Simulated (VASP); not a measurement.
# Mo4S7 in VASP: single point with PBE+D3(BJ)

Aim: the single point of Mo4S7 with PBE+D3(BJ).

Program: VASP 6.6.1. These are calculated values, not measurements. Logs are shortened: lines on timing, memory, paths and dates and some standing lists are left out, and cuts for length are marked.

## 1. The cell of the first run

The cell holds a slab with vacuum, 11 atoms: a = 6.308 Å, b = 6.308 Å, c = 23.135 Å, α = 90.00°, β = 90.00°, γ = 120.00°.

## 2. Single point, PBE+D3(BJ), collinear spin (atoms taken out, then relaxed in part)

Contents of INCAR:

```
SYSTEM = Mo4S7
ALGO = Normal
DIPOL = 0.5 0.5 0.494
EDIFF = 1E-6
ENCUT = 520
GGA = PE
IDIPOL = 3
ISIF = 2
ISMEAR = 0
ISPIN = 2
IVDW = 12
KPAR = 4
LASPH = .TRUE.
LCHARG = .TRUE.
LDIPOL = .TRUE.
LMAXMIX = 4
LORBIT = 11
LREAL = .FALSE.
LVACPOTAV = .TRUE.
LVHAR = .TRUE.
LWAVE = .FALSE.
MAGMOM = 0 0 0 0 0 0 0 0.5 0.5 0.5 0
NBANDS = 64
NELM = 150
PREC = Accurate
SIGMA = 0.05
```

Contents of KPOINTS:

```
k-points
0
G
  6 6 1
  0 0 0
```

Contents of POSCAR:

```
Mo4S7
1.0
    6.3078857287      0.0000000000      0.0000000000
   -3.1539428644      5.4627892852      0.0000000000
    0.0000000000      0.0000000000     23.1348545113
S Mo
7 4
Direct
    0.1666666667      0.3333333333      0.4327599232
    0.1731164711      0.8365582356      0.4325677866
    0.6634417644      0.3268835289      0.4325677866
    0.6634417644      0.8365582356      0.4325677866
    0.1643710858      0.8321855429      0.5674534031
    0.6678144571      0.3356289142      0.5674534031
    0.6678144571      0.8321855429      0.5674534031
    0.3307621870      0.1692378130      0.4999023313
    0.3307621870      0.6615243740      0.4999023313
    0.8384756260      0.1692378130      0.4999023313
    0.8333333333      0.6666666667      0.4997177423
```

Potentials or basis: VASP PAW PBE potentials, release 64 (S, Mo_sv).

Started as:

```console
$ cat potpaw_PBE.64/S/POTCAR potpaw_PBE.64/Mo_sv/POTCAR > POTCAR
$ mpirun -np 4 vasp_std > vasp.out
```

OUTCAR:

```text
SYSTEM = Mo4S7
   EDIFF = 1E-6
   ENCUT = 520
   GGA = PE
   ISIF = 2
   ISMEAR = 0
   ISPIN = 2
   IVDW = 12
   LASPH = .TRUE.
   LORBIT = 11
   LREAL = .FALSE.
   NELM = 150
   PREC = Accurate
 IVDW          = 12

 ion  position               nearest neighbor table
   1  0.167  0.333  0.433-   8 2.37  10 2.37   9 2.37
   2  0.173  0.837  0.433-   8 2.39   9 2.39  11 2.42
   3  0.663  0.327  0.433-   8 2.39  10 2.39  11 2.42
   4  0.663  0.837  0.433-   9 2.39  10 2.39  11 2.42
   5  0.164  0.832  0.567-  11 2.39   8 2.42   9 2.42
   6  0.668  0.336  0.567-  11 2.39   8 2.42  10 2.42
   7  0.668  0.832  0.567-  11 2.39   9 2.42  10 2.42
   8  0.331  0.169  0.500-   1 2.37   3 2.39   2 2.39   6 2.42   5 2.42  10 3.11   9 3.11  11 3.15
                            11 3.15  10 3.20   9 3.20
   9  0.331  0.662  0.500-   1 2.37   4 2.39   2 2.39   7 2.42   5 2.42  10 3.11   8 3.11  11 3.15
                            11 3.15  10 3.20   8 3.20
  10  0.838  0.169  0.500-   1 2.37   4 2.39   3 2.39   7 2.42   6 2.42   9 3.11   8 3.11  11 3.15
                            11 3.15   9 3.20   8 3.20
  11  0.833  0.667  0.500-   7 2.39   5 2.39   6 2.39   2 2.42   3 2.42   4 2.42   9 3.15  10 3.15
                             8 3.15   8 3.15   9 3.15  10 3.15

  LATTYP: Found a hexagonal cell.
 ALAT       =     6.3078857287
 C/A-ratio  =     3.6676083725

  Lattice vectors:

 A1 = (   6.3078857287,   0.0000000000,   0.0000000000)
 A2 = (  -3.1539428644,   5.4627892852,   0.0000000000)
 A3 = (   0.0000000000,   0.0000000000,  23.1348545113)

Analysis of symmetry for initial positions (statically):
=====================================================================
 Subroutine PRICEL returns:
 Original cell was already a primitive cell.

 Routine SETGRP: Setting up the symmetry group for a
 hexagonal supercell.

 Subroutine GETGRP returns: Found  6 space group operations
 (whereof  2 operations were pure point group operations)
 out of a pool of 24 trial point group operations.

The static configuration has the point symmetry C_1h.
 The point group associated with its full space group is C_3v.

Analysis of symmetry for dynamics (positions and initial velocities):
=====================================================================
 Subroutine PRICEL returns:
 Original cell was already a primitive cell.

 Routine SETGRP: Setting up the symmetry group for a
 hexagonal supercell.

 Subroutine GETGRP returns: Found  6 space group operations
 (whereof  2 operations were pure point group operations)
 out of a pool of 24 trial point group operations.

The dynamic configuration has the point symmetry C_1h.
 The point group associated with its full space group is C_3v.

Analysis of structural, dynamic, and magnetic symmetry:
=====================================================================
 Subroutine PRICEL returns:
 Original cell was already a primitive cell.

 Routine SETGRP: Setting up the symmetry group for a
 hexagonal supercell.

 Subroutine GETGRP returns: Found  6 space group operations
 (whereof  2 operations were pure point group operations)
 out of a pool of 24 trial point group operations.

The overall configuration has the point symmetry C_1h.
 The point group associated with its full space group is C_3v.

 Subroutine INISYM returns: Found  6 space group operations
 (whereof  2 operations are pure point group operations),
 and found     1 'primitive' translations

----------------------------------------------------------------------------------------

                                     Primitive cell

  volume of cell :     797.1959

  direct lattice vectors                    reciprocal lattice vectors
     6.307885729  0.000000000  0.000000000     0.158531724  0.091528334  0.000000000
    -3.153942864  5.462789285  0.000000000     0.000000000  0.183056667  0.000000000
     0.000000000  0.000000000 23.134854511     0.000000000  0.000000000  0.043224823

  length of vectors
     6.307885729  6.307885729 23.134854511     0.183056667  0.183056667  0.043224823

  position of ions in fractional coordinates (direct lattice)
[... 77 lines left out ...]
   ENCUT  =  520.0 eV  38.22 Ry    6.18 a.u.  11.73 11.73 43.02*2*pi/ulx,y,z
   NELM   =    150;   NELMIN=  2; NELMDL= -5     # of ELM steps
   EDIFF  = 0.1E-05   stopping-criterion for ELM
   LREAL  =      F    real-space projection
   EDIFFG = 0.1E-04   stopping-criterion for IOM
   NSW    =      0    number of steps for IOM
   IBRION =     -1    ionic relax: 0-MD 1-quasi-New 2-CG
   NFREE  =      0    steps in history (QN), initial steepest desc. (CG)
   ISIF   =      2    stress and relaxation
   ISYM   =      2    0-nonsym 1-usesym 2-fastsym
   POTIM  = 0.5000    time-step for ionic-motion
   TEBEG  =    0.0;   TEEND  =   0.0 temperature during run
   PSTRESS=    0.0 pullay stress
   NELECT =      98.0000    total number of electrons
   NUPDOWN=      -1.0000    fix difference up-down
   EMIN   =  10.00;   EMAX   =-10.00  energy-range for DOS
   EFERMI =   0.00;   METHOD = LEGACY
   ISMEAR =     0;   SIGMA  =   0.05  broadening in eV -4-tet -1-fermi 0-gaus
   EFERMI_NEDOS =   21; number of points for ismear=-14 and -15
   IALGO  =     38    algorithm
   IMIX   =      4    mixing-type and parameters
     AMIX     =   0.40;   BMIX     =  1.00
     AMIX_MAG =   1.60;   BMIX_MAG =  1.00
  volume/ion in A,a.u.               =      72.47       489.07
  Fermi-wavevector in a.u.,A,eV,Ry     =   0.814008  1.538251  9.015336  0.662609
  Thomas-Fermi vector in A             =   1.923836
   LORBIT       =     11    0 simple, 1 ext, 2 COOP (PROOUT), +10 PAW based schemes
   GGA     = PE    functional components
   LHFCALC =     F    Hartree Fock is set to
   AEXX    =    0.0000 exact exchange contribution
   IVDW    =    12    specifies the selected vdW correction
   LEPSILON=     F    determine dielectric tensor
   LRPA    =     F    only Hartree local field effects (RPA)
 spin polarized calculation
 Gauss-broadening in eV      SIGMA  =   0.05
  energy-cutoff  :      520.00
  volume of cell :      797.20
 maximum number of plane-waves:     21504
 NGX is ok and might be reduce to    48

 dipolmoment           0.000000      0.000000      0.050260 electrons x Angstroem

 number of electron      97.9999994 magnetization       0.0000152

 dipolmoment           0.000000      0.000000     -0.003293 electrons x Angstroem

 Free energy of the ion-electron system (eV)
  ---------------------------------------------------
  ext. energy  EPLUGINS =         0.00000000
  ---------------------------------------------------
  free energy    TOTEN  =       -80.55054712 eV

  energy without entropy =      -80.55054712  energy(sigma->0) =      -80.55054712

 E-fermi :  -1.9910     XC(G=0):  -3.1799

 val. band max:       -2.1744673648   @ k =   0.0000   0.0000   0.0000
 cond. band min:      -1.7973406932   @ k =   0.5000   0.0000   0.0000
 fundamental gap:      0.3771266715
 Fermi energy:        -1.9910321049

 spin component 1

 k-point     1 :       0.0000    0.0000    0.0000
  band No.  band energies     occupation
      1     -63.5673      1.00000
      2     -63.4507      1.00000
      3     -63.4226      1.00000
      4     -63.4226      1.00000
      5     -37.8981      1.00000
      6     -37.8981      1.00000
[... 437 lines left out ...]
     60       0.5317      0.00000
     61       0.9328      0.00000
 Fermi energy:        -1.9910321049

 spin component 2

 k-point     1 :       0.0000    0.0000    0.0000
  band No.  band energies     occupation
      1     -63.5673      1.00000
      2     -63.4507      1.00000
      3     -63.4226      1.00000
      4     -63.4226      1.00000
      5     -37.8981      1.00000
      6     -37.8981      1.00000
[... 437 lines left out ...]
     60       0.5317      0.00000
     61       0.9328      0.00000
 [bands above 61 left out]

------------------------ aborting loop because EDIFF is reached ----------------------------------------

 Edisp (eV)   -3.28466

 E8    (eV) :    -1.4329

  FORCE on cell =-STRESS in cart. coord.  units (eV):
  Direction    XX          YY          ZZ          XY          YZ          ZX
  --------------------------------------------------------------------------------------
  -------------------------------------------------------------------------------------
  Total      -6.03699    -6.03699    -0.23828     0.00000    -0.00000    -0.00000
  in kB     -12.13293   -12.13293    -0.47888     0.00000    -0.00000    -0.00000
  external pressure =       -8.25 kB  Pullay stress =        0.00 kB

 VOLUME and BASIS-vectors are now :
 -----------------------------------------------------------------------------
  energy-cutoff  :      520.00
  volume of cell :      797.20
      direct lattice vectors                 reciprocal lattice vectors
     6.307885729  0.000000000  0.000000000     0.158531724  0.091528334  0.000000000
    -3.153942864  5.462789285  0.000000000     0.000000000  0.183056667  0.000000000
     0.000000000  0.000000000 23.134854511     0.000000000  0.000000000  0.043224823

 POSITION                                       TOTAL-FORCE (eV/Angst)
 -----------------------------------------------------------------------------------
      0.00000      1.82093     10.01184        -0.000000     -0.000000      0.026969
     -1.54646      4.56994     10.00739         0.003964      0.002289      0.011102
      3.15394      1.78570     10.00739         0.000000     -0.004578      0.011102
      1.54646      4.56994     10.00739        -0.003964      0.002289      0.011102
     -1.58783      4.54605     13.12795        -0.003080     -0.001778     -0.010269
      3.15394      1.83347     13.12795        -0.000000      0.003556     -0.010269
      1.58783      4.54605     13.12795         0.003080     -0.001778     -0.010269
      1.55264      0.92451     11.56517        -0.002433      0.001405     -0.018065
     -0.00000      3.61377     11.56517         0.000000     -0.002810     -0.018065
      4.75524      0.92451     11.56517         0.002433      0.001405     -0.018065
      3.15394      3.64186     11.56090        -0.000000     -0.000000      0.024725
 -----------------------------------------------------------------------------------
    total drift:                                0.000001     -0.000001     -0.000951

  FREE ENERGIE OF THE ION-ELECTRON SYSTEM (eV)
  ---------------------------------------------------
  free  energy   TOTEN  =       -83.8352083302 eV

  energy  without entropy=      -83.8352083279  energy(sigma->0) =      -83.83520833

 vacuum level on the upper side and lower side of the slab         3.169         3.186

 total charge

# of ion       s       p       d       tot
------------------------------------------
    1        1.361   2.352   0.000   3.713
    2        1.365   2.329   0.000   3.694
    3        1.365   2.329   0.000   3.694
    4        1.365   2.329   0.000   3.694
    5        1.361   2.340   0.000   3.701
    6        1.361   2.340   0.000   3.701
    7        1.361   2.340   0.000   3.701
    8        2.287   6.197   3.908  12.392
    9        2.287   6.197   3.908  12.392
   10        2.287   6.197   3.908  12.392
   11        2.294   6.221   3.946  12.461
--------------------------------------------------
tot         18.694  41.170  15.669  75.533

 magnetization (x)

# of ion       s       p       d       tot
------------------------------------------
    1       -0.000  -0.000   0.000  -0.000
    2       -0.000  -0.000   0.000  -0.000
    3       -0.000  -0.000   0.000  -0.000
    4       -0.000  -0.000   0.000  -0.000
    5       -0.000  -0.000   0.000  -0.000
    6       -0.000  -0.000   0.000  -0.000
    7       -0.000  -0.000   0.000  -0.000
    8       -0.000  -0.000  -0.000  -0.000
    9       -0.000  -0.000  -0.000  -0.000
   10       -0.000  -0.000  -0.000  -0.000
   11       -0.000  -0.000  -0.000  -0.000
--------------------------------------------------
tot         -0.000  -0.000  -0.000  -0.000
```

Run time: 12 min. Hardware: 4 MPI ranks of Intel Xeon Platinum 8259CL at 2.50GHz (Skylake/Cascade Lake), shared host; peak memory 1.4 GiB.

What came out:

- Free energy: -83.8352 eV
- Largest force: 0.027 eV/Å
- Band gap on the k mesh: 0.38 eV (least direct gap 0.86 eV)
- Net moment: 0.00 μB per cell
- Valence electrons inside the program's atomic spheres: S 3.71, 3.69, 3.70 (each value once); Mo 12.39, 12.46 (each value once)
- Dispersion energy per atom: -0.299 eV

Forces in eV/Å, atoms in the order of the input:
```
S    0.000  0.000  0.027
S    0.004  0.002  0.011
S    0.000 -0.005  0.011
S   -0.004  0.002  0.011
S   -0.003 -0.002 -0.010
S    0.000  0.004 -0.010
S    0.003 -0.002 -0.010
Mo  -0.002  0.001 -0.018
Mo   0.000 -0.003 -0.018
Mo   0.002  0.001 -0.018
Mo   0.000  0.000  0.025
```

Caveat: the cell differs from its parent crystal (atoms taken out, then relaxed in part).
